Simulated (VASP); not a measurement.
# HfC (Fm-3m) in VASP: a series of runs

The runs below take HfC through single point, with PBE.

Program: VASP 6.6.1. These are calculated values, not measurements. Logs are shortened: lines on timing, memory, paths and dates and some standing lists are left out, and cuts for length are marked.

**1. The cell of the first run**

The structure is cubic, space group Fm-3m (No. 225). Conventional cell: a = 4.620 Å, b = 4.620 Å, c = 4.620 Å, α = 90.00°, β = 90.00°, γ = 90.00°. Hf (site symmetry m-3m) has 6 C at 2.31 Å within 3.1 Å. C (site symmetry m-3m) has 6 Hf at 2.31 Å within 3.1 Å.

**2. Single point, PBE**

INCAR

```
SYSTEM = HfC
ALGO     = Normal         ! electronic algorithm
EDIFF    = 1E-6           ! SCF threshold, eV
ENCUT    = 600            ! plane-wave cutoff, eV
GGA      = PE             ! functional
GGA_COMPAT= .False.      
ISIF     = 2              ! what is computed and relaxed
ISMEAR   = 0              ! smearing method
LASPH    = .True.         ! aspherical terms in the spheres
LCHARG   = .False.        ! write CHGCAR
LREAL    = .False.        ! projectors in reciprocal space
LWAVE    = .False.        ! write WAVECAR
NBANDS   = 14             ! bands
NELM     = 120            ! most SCF steps
PREC     = Accurate       ! precision mode
SIGMA    = 0.1            ! smearing width, eV
```

KPOINTS

```
k-points
0
Gamma
  16 16 16
  0 0 0
```

POSCAR

```
HfC
1.0
    0.0000000000      2.3100000000      2.3100000000
    2.3100000000      0.0000000000      2.3100000000
    2.3100000000      2.3100000000      0.0000000000
Hf C
1 1
Direct
    0.0000000000      0.0000000000      0.0000000000
    0.5000000000      0.5000000000      0.5000000000
```

Potentials or basis: VASP PAW PBE potentials, release 64 (Hf_pv, C).

Run with:

```
$ cat potpaw_PBE.64/Hf_pv/POTCAR potpaw_PBE.64/C/POTCAR > POTCAR
$ mpirun -np 1 vasp_std > vasp.out
```

OUTCAR:

```text
SYSTEM = HfC
   EDIFF = 1E-6
   ENCUT = 600
   GGA = PE
   ISIF = 2
   ISMEAR = 0
   LASPH = .True.
   LREAL = .False.
   NELM = 120
   PREC = Accurate

 ion  position               nearest neighbor table
   1  0.000  0.000  0.000-   2 2.31   2 2.31   2 2.31   2 2.31   2 2.31   2 2.31
   2  0.500  0.500  0.500-   1 2.31   1 2.31   1 2.31   1 2.31   1 2.31   1 2.31

  LATTYP: Found a face centered cubic cell.
 ALAT       =     4.6200000000

  Lattice vectors:

 A1 = (   0.0000000000,   2.3100000000,   2.3100000000)
 A2 = (   2.3100000000,   0.0000000000,   2.3100000000)
 A3 = (   2.3100000000,   2.3100000000,   0.0000000000)

Analysis of symmetry for initial positions (statically):
=====================================================================
 Subroutine PRICEL returns:
 Original cell was already a primitive cell.

 Routine SETGRP: Setting up the symmetry group for a
 face centered cubic supercell.

 Subroutine GETGRP returns: Found 48 space group operations
 (whereof 48 operations were pure point group operations)
 out of a pool of 48 trial point group operations.

The static configuration has the point symmetry O_h .

Analysis of symmetry for dynamics (positions and initial velocities):
=====================================================================
 Subroutine PRICEL returns:
 Original cell was already a primitive cell.

 Routine SETGRP: Setting up the symmetry group for a
 face centered cubic supercell.

 Subroutine GETGRP returns: Found 48 space group operations
 (whereof 48 operations were pure point group operations)
 out of a pool of 48 trial point group operations.

The dynamic configuration has the point symmetry O_h .

 Subroutine INISYM returns: Found 48 space group operations
 (whereof 48 operations are pure point group operations),
 and found     1 'primitive' translations

----------------------------------------------------------------------------------------

                                     Primitive cell

  volume of cell :      24.6528

  direct lattice vectors                    reciprocal lattice vectors
     0.000000000  2.310000000  2.310000000    -0.216450216  0.216450216  0.216450216
     2.310000000  0.000000000  2.310000000     0.216450216 -0.216450216  0.216450216
     2.310000000  2.310000000  0.000000000     0.216450216  0.216450216 -0.216450216

  length of vectors
     3.266833329  3.266833329  3.266833329     0.374902772  0.374902772  0.374902772

  position of ions in fractional coordinates (direct lattice)
     0.000000000  0.000000000  0.000000000
     0.500000000  0.500000000  0.500000000

  ion indices of the primitive-cell ions
   primitive index   ion index
                 1           1
                 2           2

----------------------------------------------------------------------------------------

 KPOINTS: k-points

Automatic generation of k-mesh.
 Grid dimensions read from file:
 generate k-points for:   16   16   16

 Generating k-lattice:

  Cartesian coordinates                     Fractional coordinates (reciprocal lattice)
    -0.013528139  0.013528139  0.013528139     0.062500000  0.000000000  0.000000000
     0.013528139 -0.013528139  0.013528139     0.000000000  0.062500000  0.000000000
     0.013528139  0.013528139 -0.013528139     0.000000000  0.000000000  0.062500000

  Length of vectors
     0.023431423  0.023431423  0.023431423

  Shift w.r.t. Gamma in fractional coordinates (k-lattice)
     0.000000000  0.000000000  0.000000000

 Subroutine IBZKPT returns following result:
 ===========================================

 Found    145 irreducible k-points:

 Following reciprocal coordinates:
            Coordinates               Weight
  0.000000  0.000000  0.000000      1.000000
  0.062500  0.000000  0.000000      8.000000
  0.125000  0.000000  0.000000      8.000000
  0.187500  0.000000  0.000000      8.000000
  0.250000  0.000000  0.000000      8.000000
  0.312500  0.000000  0.000000      8.000000
[... 16 lines left out ...]
 -0.125000  0.062500  0.000000     24.000000
 -0.062500  0.062500  0.000000     12.000000
 [... further k-points ...]
   k-points           NKPTS =    145   k-points in BZ     NKDIM =    145   number of bands    NBANDS=     14
   number of dos      NEDOS =    301   number of ions     NIONS =      2
   total plane-waves  NPLWV =  21952
   dimension x,y,z NGX =    28 NGY =   28 NGZ =   28
   dimension x,y,z NGXF=    56 NGYF=   56 NGZF=   56
   ions per type =               1   1
   NGX,Y,Z   is equivalent  to a cutoff of  14.25, 14.25, 14.25 a.u.
   NGXF,Y,Z  is equivalent  to a cutoff of  28.50, 28.50, 28.50 a.u.
 SYSTEM =  HfC
   PREC   = accura    normal or accurate (medium, high low for compatibility)
   ISTART =      0    job   : 0-new  1-cont  2-samecut
   ICHARG =      2    charge: 1-file 2-atom 10-const
   ISPIN  =      1    spin polarized calculation?
   LNONCOLLINEAR =      F non collinear calculations
   LSORBIT =      F    spin-orbit coupling
   LASPH  =      T    aspherical Exc in radial PAW
   ENCUT  =  600.0 eV  44.10 Ry    6.64 a.u.   6.52  6.52  6.52*2*pi/ulx,y,z
   NELM   =    120;   NELMIN=  2; NELMDL= -5     # of ELM steps
   EDIFF  = 0.1E-05   stopping-criterion for ELM
   LREAL  =      F    real-space projection
   EDIFFG = 0.1E-04   stopping-criterion for IOM
   NSW    =      0    number of steps for IOM
   IBRION =     -1    ionic relax: 0-MD 1-quasi-New 2-CG
   NFREE  =      0    steps in history (QN), initial steepest desc. (CG)
   ISIF   =      2    stress and relaxation
   ISYM   =      2    0-nonsym 1-usesym 2-fastsym
   POTIM  = 0.5000    time-step for ionic-motion
   TEBEG  =    0.0;   TEEND  =   0.0 temperature during run
   PSTRESS=    0.0 pullay stress
   NELECT =      14.0000    total number of electrons
   NUPDOWN=      -1.0000    fix difference up-down
   EMIN   =  10.00;   EMAX   =-10.00  energy-range for DOS
   EFERMI =   0.00;   METHOD = LEGACY
   ISMEAR =     0;   SIGMA  =   0.10  broadening in eV -4-tet -1-fermi 0-gaus
   EFERMI_NEDOS =   21; number of points for ismear=-14 and -15
   IALGO  =     38    algorithm
   IMIX   =      4    mixing-type and parameters
     AMIX     =   0.40;   BMIX     =  1.00
     AMIX_MAG =   1.60;   BMIX_MAG =  1.00
  volume/ion in A,a.u.               =      12.33        83.18
  Fermi-wavevector in a.u.,A,eV,Ry     =   1.355696  2.561893 25.006293  1.837911
  Thomas-Fermi vector in A             =   2.482761
   LORBIT       =      0    0 simple, 1 ext, 2 COOP (PROOUT), +10 PAW based schemes
   GGA     = PE    functional components
   LHFCALC =     F    Hartree Fock is set to
   AEXX    =    0.0000 exact exchange contribution
   IVDW    =     0    specifies the selected vdW correction
   LEPSILON=     F    determine dielectric tensor
   LRPA    =     F    only Hartree local field effects (RPA)
 non-spin polarized calculation
 Gauss-broadening in eV      SIGMA  =   0.10
  energy-cutoff  :      600.00
  volume of cell :       24.65
 maximum number of plane-waves:       869
 NGX is ok and might be reduce to    28
   NGX = 13   NGY = 13   NGZ = 13

 number of electron      14.0000000 magnetization

 Free energy of the ion-electron system (eV)
  ---------------------------------------------------
  ext. energy  EPLUGINS =         0.00000000
  ---------------------------------------------------
  free energy    TOTEN  =       -21.04113519 eV

  energy without entropy =      -21.03896315  energy(sigma->0) =      -21.04004917

 E-fermi :   6.0811     XC(G=0): -12.3814

 val. band max:        6.0785792811   @ k =   0.1250   0.1250   0.0000
 cond. band min:       6.0825837761   @ k =   0.0625   0.0625   0.0000
 fundamental gap:      0.0040044950
 Fermi energy:         6.0810780316

 k-point     1 :       0.0000    0.0000    0.0000
  band No.  band energies     occupation
      1     -23.3738      2.00000
      2     -23.3738      2.00000
      3     -23.3738      2.00000
      4      -6.3045      2.00000
      5       7.1137      0.00000
      6       7.1137      0.00000
      7       7.1137      0.00000
      8       7.5007      0.00000
      9       7.5007      0.00000
     10       7.5007      0.00000
     11       9.5550      0.00000
     12       9.5550      0.00000
     13      13.1629      0.00000
     14      17.1609      0.00000

 k-point     2 :       0.0625    0.0000    0.0000
  band No.  band energies     occupation
      1     -23.4035      2.00000
      2     -23.3766      2.00000
      3     -23.3766      2.00000
      4      -6.2028      2.00000
      5       6.3565      0.00010
      6       6.5924      0.00000
      7       6.5924      0.00000
      8       7.7258      0.00000
      9       7.7258      0.00000
     10       8.0089      0.00000
     11      10.0603      0.00000
     12      10.0603      0.00000
     13      13.3878      0.00000
     14      17.4471      0.00000

 k-point     3 :       0.1250    0.0000    0.0000
  band No.  band energies     occupation
      1     -23.4872      2.00000
      2     -23.3846      2.00000
      3     -23.3846      2.00000
      4      -5.9064      2.00000
      5       5.2844      2.00000
      6       5.7774      1.99998
      7       5.7774      1.99998
      8       8.0710      0.00000
      9       8.0710      0.00000
     10       8.4412      0.00000
     11      11.1479      0.00000
     12      11.1479      0.00000
     13      13.9728      0.00000
     14      18.2428      0.00000
[... 324 lines left out ...]
 k-point    23 :      -0.1250    0.0625    0.0000
  band No.  band energies     occupation
      1     -23.5357      2.00000
      2     -23.4118      2.00000
      3     -23.3810      2.00000
      4      -5.6880      2.00000
      5       4.7100      2.00000
      6       5.2389      2.00000
      7       5.5019      2.00000
      8       7.9565      0.00000
      9       8.6186      0.00000
     10       8.9002      0.00000
     11      10.9277      0.00000
     12      12.3140      0.00000
     13      14.4341      0.00000
     14      18.8012      0.00000

 k-point    24 :      -0.0625    0.0625    0.0000
  band No.  band energies     occupation
      1     -23.4446      2.00000
      2     -23.3932      2.00000
      3     -23.3758      2.00000
      4      -6.0375      2.00000
      5       5.7074      2.00000
      6       6.0072      1.70413
      7       6.1267      0.51839
      8       7.6653      0.00000
      9       8.3301      0.00000
     10       8.3408      0.00000
     11      10.1610      0.00000
     12      11.0725      0.00000
     13      13.7577      0.00000
     14      17.9014      0.00000

 [... further k-points ...]
[... 5 lines left out ...]
  --------------------------------------------------------------------------------------
  -------------------------------------------------------------------------------------
  Total        0.6576736      0.6576736      0.6576736     -0.0000000      0.0000000      0.0000000
  in kB       42.7420225     42.7420225     42.7420225     -0.0000000      0.0000000      0.0000000
  external PRESSURE =      42.7420225 kB  Pullay stress =       0.0000000 kB

 VOLUME and BASIS-vectors are now :
 -----------------------------------------------------------------------------
  energy-cutoff  :      600.00
  volume of cell :       24.65
      direct lattice vectors                 reciprocal lattice vectors
     0.000000000  2.310000000  2.310000000    -0.216450216  0.216450216  0.216450216
     2.310000000  0.000000000  2.310000000     0.216450216 -0.216450216  0.216450216
     2.310000000  2.310000000  0.000000000     0.216450216  0.216450216 -0.216450216

 POSITION                                       TOTAL-FORCE (eV/Angst)
 -----------------------------------------------------------------------------------
      0.00000      0.00000      0.00000         0.000000      0.000000      0.000000
      2.31000      2.31000      2.31000        -0.000000      0.000000     -0.000000
 -----------------------------------------------------------------------------------
    total drift:                                0.000000      0.000000      0.000000

  FREE ENERGIE OF THE ION-ELECTRON SYSTEM (eV)
  ---------------------------------------------------
  free  energy   TOTEN  =       -21.0411351856 eV

  energy  without entropy=      -21.0389631500  energy(sigma->0) =      -21.04004917
```

It took 25 s on 1 thread of Intel Xeon 6975P-C (Granite Rapids), shared host; peak memory 0.2 GiB.

Results:

```yaml
Free_energy: -21.0411 eV
Pressure: 4.3 GPa
Band_gap_on_the_k_mesh: zero (bands 7 and 8 overlap by 1.44 eV)
```

Caveat: the cell stands under pressure; spin-orbit coupling is left out, which moves the levels of the heavy elements.

**3. Single point, PBE**

INCAR

```
PREC     = Accurate       # precision mode
ENCUT    = 600            # plane-wave cutoff, eV
EDIFF    = 1E-6           # SCF threshold, eV
ISMEAR   = 0              # smearing method
SIGMA    = 0.1            # smearing width, eV
LREAL    = F              # projectors in reciprocal space
LASPH    = T              # aspherical terms in the spheres
NELM     = 120            # most SCF steps
ALGO     = Normal         # electronic algorithm
ISIF     = 2              # what is computed and relaxed
LWAVE    = F              # write WAVECAR
LCHARG   = F              # write CHGCAR
GGA      = PE             # functional
NBANDS   = 14             # bands
GGA_COMPAT= F
```

KPOINTS

```
Automatic mesh
0
Gamma
  16 16 16
```

POSCAR is that of step 2.

Potentials or basis: VASP PAW PBE potentials, release 64 (Hf_pv, C).

Run with:

```
$ cat potpaw_PBE.64/Hf_pv/POTCAR potpaw_PBE.64/C/POTCAR > POTCAR
$ mpirun -np 1 vasp_std > vasp.out
```

Run time: 27 s. Hardware: 1 thread of Intel Xeon 6975P-C (Granite Rapids), shared host; peak memory 0.2 GiB.

The run converged. Its results:

- Free energy: -21.0411 eV
- Pressure: 4.3 GPa
- Band gap on the k mesh: zero (bands 7 and 8 overlap by 1.44 eV)

Levels at points of the mesh, in eV from the Fermi level:
| k point | band 5 | band 6 | band 7 | band 8 | band 9 | band 10 |
| --- | --- | --- | --- | --- | --- | --- |
| (0.00, 0.00, 0.00) | 1.03 | 1.03 | 1.03 | 1.42 | 1.42 | 1.42 |
| (0.50, 0.00, 0.00) | -6.20 | -3.03 | -3.03 | 5.45 | 5.45 | 5.93 |
| (0.50, 0.50, 0.00) | -2.55 | -1.82 | -0.05 | -0.05 | 5.45 | 6.91 |

Caveat: the cell stands under pressure; spin-orbit coupling is left out, which moves the levels of the heavy elements.
